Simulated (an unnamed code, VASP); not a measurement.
**Cd in VASP and in the unnamed code**

```
Cd
1.0
     3.00904    0.00000    0.00000
    -1.50452    2.60590    0.00000
     0.00000    0.00000    5.84457
Cd
2
Direct
  0.33333 0.66667 0.25000
  0.66667 0.33333 0.75000
```

Alike in both runs: task single point; functional HSE06; k mesh 9 × 9 × 4; occupations fermi-dirac, width 0.05 eV; no spin polarisation.

|  | VASP | unnamed code |
| --- | --- | --- |
| version | VASP 6.6.1 | unnamed code |
| potentials or method | VASP PAW PBE potentials, release 64 (Cd) | plane-wave PAW DFT |
| plane-wave cutoff (eV) | 520 | 420 |
| valence electrons in the cell | 24 | 40 |

VASP gave:

- pressure (GPa): -0.6
- traceless stress, the component that is largest in VASP (GPa): 3.22

Q: Estimate the unnamed code's values.

A: Pressure (GPa): -0.9; traceless stress, the component that is largest in VASP (GPa): 3.34.

VASP's potentials hold 24 valence electrons a cell and the unnamed code's 40, so a difference there can come from the potentials and not from the codes. The unnamed code's warnings: filled band counts differ across k points, stress exchange threshold loose, stress scf threshold loose.

How long it took:

|  | VASP | unnamed code |
| --- | --- | --- |
| wall time | not given | 119 s |
| run on | 4 cores (one MPI rank each) | 2 threads |
| processor | Intel Xeon Platinum 8259CL (Skylake/Cascade Lake) | AMD EPYC 7R13 (Zen 3) |
| GPUs | none | 1 NVIDIA H100 GPU |
| launch command | `mpirun -np 4 vasp_std > vasp.out` | not recorded |

Each time is that of a single run on a shared host, so it is rough. A run may also have computed things that aren't shown. The unnamed code was a development build. These times show the scale of the cost.
